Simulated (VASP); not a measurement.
**RaTe: single point with PBEsol**

Crystal: RaTe.

```
Ra Te
1.0
     4.83937    0.00000    0.00000
    -2.41969    4.19102    0.00000
     0.00000    0.00000    4.44820
Ra Te
1 1
Direct
  0.00000 0.00000 0.00000
  0.66667 0.33333 0.50000
```

```yaml
Program: VASP 6.6.1
Task: single point
Functional: PBEsol
Potentials_or_basis: VASP PAW PBE potentials, release 64 (Ra_sv, Te)
Cutoff: 500 eV
k_mesh: 6 × 6 × 6
Occupations: gaussian, width 0.05 eV
Spin: no spin polarisation
Dipole_correction: no
Further_INCAR_settings: ALGO = Normal; EDIFF = 1e-06; NBANDS = 15
```

| Item | Value |
| --- | --- |
| Pressure | 0.1 GPa |
| Band gap on the k mesh | 1.44 eV |

Levels at points of the mesh, in eV from the valence-band top:
| k point | band 4 | band 5 | band 6 | band 7 | band 8 | band 9 | band 10 | band 11 | band 12 | band 13 |
| --- | --- | --- | --- | --- | --- | --- | --- | --- | --- | --- |
| (0.00, 0.00, 0.00) | -10.84 | -9.81 | -0.73 | -0.73 | 0.00 | 1.44 | 1.95 | 4.74 | 4.74 | 5.54 |
| (0.50, 0.00, 0.00) | -10.77 | -8.93 | -2.33 | -0.62 | -0.46 | 1.68 | 4.61 | 4.94 | 5.07 | 5.39 |
| (0.00, 0.00, 0.50) | -10.87 | -8.63 | -2.81 | -0.59 | -0.59 | 3.27 | 3.27 | 3.99 | 3.99 | 4.22 |
| (0.50, 0.00, 0.50) | -10.94 | -9.32 | -1.76 | -1.33 | -1.19 | 2.61 | 4.18 | 5.95 | 5.96 | 6.76 |

Wall time 42 s on 1 thread of Intel Xeon 8259CL (shared host), peak memory 0.23 GiB.

Caveat: the PAW data sets were made with another functional, which shifts forces and pressure a little; spin-orbit coupling is left out, which moves the levels of the heavy elements. A k mesh can miss the band edges.
